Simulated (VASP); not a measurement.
**MgAl35N36 (a cell with a defect): single point with PBE**

MgAl35N36 (a cell with a defect):

```
CELL_PARAMETERS angstrom
9.38927 0.00000 0.00000
-4.69464 8.13135 0.00000
0.00000 0.00000 10.03481
ATOMIC_POSITIONS crystal
Al 0.22208 0.11163 0.24988
Al 0.10991 0.22285 0.49919
Al 0.22214 0.11155 0.74957
Al 0.11057 0.22163 0.99966
Al 0.21966 0.44365 0.25013
Al 0.11031 0.55545 0.49933
Al 0.22003 0.44374 0.75023
Al 0.11061 0.55668 0.99952
Al 0.22199 0.77820 0.24984
Al 0.11110 0.88972 0.49951
Al 0.22223 0.77843 0.74944
Al 0.11116 0.88951 0.99990
Al 0.55553 0.11136 0.25007
Al 0.44451 0.22135 0.50023
Al 0.55604 0.11170 0.74970
Al 0.44379 0.22134 0.99966
Al 0.55604 0.44369 0.24903
Al 0.55707 0.44364 0.75120
Al 0.44437 0.55588 0.99986
Al 0.55617 0.77968 0.24970
Al 0.44476 0.89041 0.49961
Al 0.55713 0.78073 0.75085
Al 0.44390 0.88984 0.99969
Al 0.88896 0.11164 0.25034
Al 0.77809 0.22283 0.49912
Al 0.88911 0.11199 0.74952
Al 0.77783 0.22271 0.00004
Al 0.88879 0.44488 0.24997
Al 0.77923 0.55636 0.50012
Al 0.88908 0.44477 0.74963
Al 0.77886 0.55656 0.99977
Al 0.88892 0.77839 0.24997
Al 0.77856 0.89142 0.49960
Al 0.88925 0.77860 0.74963
Al 0.77886 0.89014 0.99974
N 0.22213 0.11192 0.44058
N 0.11072 0.22138 0.18920
N 0.22189 0.11147 0.93990
N 0.11117 0.22230 0.69065
N 0.20718 0.43775 0.43688
N 0.11079 0.55653 0.18921
N 0.22134 0.44478 0.94174
N 0.11128 0.55615 0.69067
N 0.22189 0.77870 0.44060
N 0.11122 0.88925 0.19035
N 0.22197 0.77875 0.93993
N 0.11142 0.88934 0.69016
N 0.55542 0.11181 0.44033
N 0.44387 0.22125 0.18941
N 0.55573 0.11187 0.94006
N 0.44467 0.22217 0.69103
N 0.56381 0.43687 0.43704
N 0.44425 0.55549 0.19177
N 0.55595 0.44455 0.94243
N 0.44556 0.55603 0.70552
N 0.56327 0.79425 0.43716
N 0.44394 0.88938 0.18958
N 0.55581 0.77921 0.94236
N 0.44477 0.88948 0.69083
N 0.88895 0.11203 0.44031
N 0.77788 0.22248 0.19045
N 0.88858 0.11197 0.93991
N 0.77810 0.22270 0.69001
N 0.88880 0.44542 0.44015
N 0.77892 0.55651 0.18967
N 0.88867 0.44486 0.94004
N 0.77864 0.55613 0.69103
N 0.88877 0.77878 0.44068
N 0.77872 0.88946 0.18964
N 0.88901 0.77863 0.94018
N 0.77859 0.88972 0.69095
Mg 0.44378 0.55611 0.49594
```

| Property | Result |
| --- | --- |
| Program | VASP 6.6.1 |
| Task | single point |
| Functional | PBE |
| Potentials or basis | VASP PAW PBE potentials, release 64 (Al, N, Mg) |
| Cutoff | 520 eV |
| k mesh | 1 × 1 × 1, shifted |
| Occupations | fermi-dirac, width 0.01 eV |
| Spin | collinear spin |
| Fixed moment | 1 μB |
| Dipole correction | no |
| Further INCAR settings | LREAL = Auto; ALGO = Normal; EDIFF = 1e-06; NBANDS = 190 |

- Pressure: 1.1 GPa
- Largest force: 0.096 eV/Å
- Net moment: 1.00 μB per cell
- Site moments: Al -0.00, +0.00 (each value once); N +0.01, +0.00, +0.05, +0.04, +0.03, +0.09, +0.17, +0.07, +0.02 (each value once); Mg +0.01 μB
- Valence electrons inside the program's atomic spheres: Al 0.80, 0.81, 0.79 (each value once); N 3.84, 3.85, 3.83, 3.81, 3.86 (each value once); Mg 0.47

Forces on the atoms (eV/Å):
```
Al   0.045 -0.025  0.000
Al   0.026 -0.032  0.042
Al   0.035 -0.022 -0.011
Al  -0.041  0.026 -0.023
Al   0.061  0.013 -0.073
Al  -0.083  0.029  0.015
Al   0.041  0.009  0.028
Al  -0.012  0.011  0.000
Al   0.037 -0.008  0.002
Al  -0.028  0.000  0.003
Al   0.039 -0.006  0.004
Al  -0.029  0.000  0.003
Al   0.018 -0.005  0.014
Al  -0.004  0.083 -0.042
Al   0.026 -0.024 -0.003
Al  -0.018  0.027  0.000
Al   0.055  0.007  0.058
Al   0.043 -0.006 -0.028
Al  -0.031  0.018 -0.001
Al   0.030  0.005  0.003
Al  -0.026  0.037  0.018
Al   0.017 -0.001  0.000
Al  -0.029  0.020  0.012
Al   0.001 -0.036 -0.038
Al  -0.075  0.050  0.001
Al   0.007 -0.023  0.010
Al  -0.027  0.021  0.000
Al   0.025 -0.006  0.021
Al  -0.038 -0.052 -0.030
Al   0.021 -0.010 -0.002
Al  -0.006  0.026  0.009
Al   0.020 -0.028  0.000
Al   0.001 -0.049  0.024
Al   0.031 -0.021  0.011
Al  -0.012  0.002  0.016
N    0.002 -0.020  0.003
N   -0.039  0.036  0.035
N    0.036 -0.016  0.010
N   -0.035  0.028 -0.023
N   -0.013 -0.031  0.011
N   -0.032  0.010  0.017
N    0.036 -0.031  0.014
N   -0.030  0.009 -0.009
N    0.047 -0.033 -0.008
N   -0.038  0.026 -0.001
N    0.034 -0.027 -0.003
N   -0.040  0.028 -0.003
N    0.040 -0.036 -0.006
N   -0.042  0.013 -0.001
N    0.043 -0.029 -0.003
N   -0.041  0.014  0.018
N   -0.009 -0.023  0.011
N   -0.058  0.024  0.000
N    0.026 -0.032  0.001
N   -0.081  0.000 -0.006
N    0.032 -0.026 -0.022
N   -0.054  0.019 -0.018
N    0.039 -0.023 -0.021
N   -0.047  0.016  0.005
N    0.038 -0.016 -0.010
N   -0.027  0.017  0.000
N    0.046 -0.015  0.007
N   -0.027  0.016  0.000
N    0.064 -0.023  0.016
N   -0.051  0.020 -0.030
N    0.031 -0.027 -0.006
N   -0.040  0.023  0.015
N    0.036  0.008  0.003
N   -0.033  0.040 -0.009
N    0.034 -0.017 -0.012
N   -0.042  0.031 -0.020
Mg   0.072  0.014  0.003
```

Stress tensor (GPa, compression positive):
```
 1.19 -0.13  0.08
-0.13  1.01  0.01
 0.08  0.01  1.02
```

Run time: 14 min on 1 × NVIDIA H100 80GB with 1 thread of AMD EPYC 7R13 Processor (Zen 3), on a shared host, peak memory 2.4 GiB.

Caveat: the k points lie up to 0.39 Å⁻¹ apart; the total moment is fixed, so each spin has its own Fermi level and the state may be an excited one.
